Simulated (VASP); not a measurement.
Runs of VASP 6.6.1 on SrO. The structure is that of space group Fm-3m (No. 225), or close to it. The cells are those of the table. 

| task | level | spin | cell | k mesh | cutoff (eV) | smearing | dipole correction | tolerance level | purpose | route | gap on the mesh (eV) | pressure (GPa) | moment (μB) |
| --- | --- | --- | --- | --- | --- | --- | --- | --- | --- | --- | --- | --- | --- |
| single point | PBE exchange alone | off | a = 3.629 Å, angles 60.0°, 2 atoms | 7 × 7 × 7 | 520 | fermi-dirac 0.025 eV | no | - | - | - | 3.50 | 14.8 | - |
| band structure | TB-mBJ | off | a = 3.629 Å, angles 60.0°, 2 atoms | 6 × 6 × 6 | 460 | gaussian 0.03 eV | - | screening | bands | KPOINTS_OPT | (a) | - | - |
| single point | BLYP+D3(BJ) | non-collinear, typed start | a = 3.605 Å, angles 60.0°, 2 atoms | 9 × 9 × 9 | 520 | fermi-dirac 0.05 eV | no | - | - | - | (c) | (b) | 0.00 |
| single point | BLYP+D3(BJ) | non-collinear, typed start | a = 3.629 Å, angles 60.0°, 2 atoms | 9 × 9 × 9 | 520 | fermi-dirac 0.05 eV | no | - | - | - | 3.45 | 1.1 | 0.00 |
| band structure | TB-mBJ | off | a = 3.629 Å, angles 60.0°, 2 atoms | 12 × 12 × 12 | 640 | gaussian 0.03 eV | - | screening | bands | KPOINTS_OPT | 4.92 | - | - |
| single point | BLYP+D3(BJ) | non-collinear, typed start | a = 3.580 Å, angles 60.0°, 2 atoms | 9 × 9 × 9 | 520 | fermi-dirac 0.05 eV | no | - | - | - | 3.42 | 5.5 | 0.00 |
| single point | BLYP+D3(BJ) | non-collinear, typed start | a = 3.555 Å, angles 60.0°, 2 atoms | 9 × 9 × 9 | 520 | fermi-dirac 0.05 eV | no | - | - | - | 3.41 | 8.1 | 0.00 |

Alike in all rows: potentials or basis VASP PAW PBE potentials, release 64 (Sr_sv, O).

Task: Fill in the values left out.

Result: (a) 4.91; (b) 3.2; (c) 3.44.

Caveats: the cell stands under pressure (at least some runs); three body term missing (at least some runs); the PAW data sets were made with another functional, which shifts forces and pressure a little (at least some runs); an odd mesh through Γ misses points on the zone boundary, where band edges can lie (at least some runs); the cutoff is under 1.25 times the usual one of these potentials, so pressure, stress and relaxed cells hold a basis-set (Pulay) error (at least some runs).

A k mesh can miss the band edges, and the runs leave out spin-orbit coupling on Sr.

Run times: 7 timed runs behind this (inputs of 2 atoms) needed 22 s to 10 min of wall time each (median 3.1 min), on one MPI rank of Intel Xeon 6975P-C (Granite Rapids) or Intel Xeon Platinum 8375C (Ice Lake). For example: BLYP+D3(BJ) single point (4 runs), 2 to 3.5 min each; TB-mBJ band structure (2 runs), 2.3 to 10 min each. Launch command of the longest: `mpirun -np 1 vasp_std > vasp.out`. The times give a sense of scale, and aren't a controlled comparison. The hosts were shared, so the times are rough.
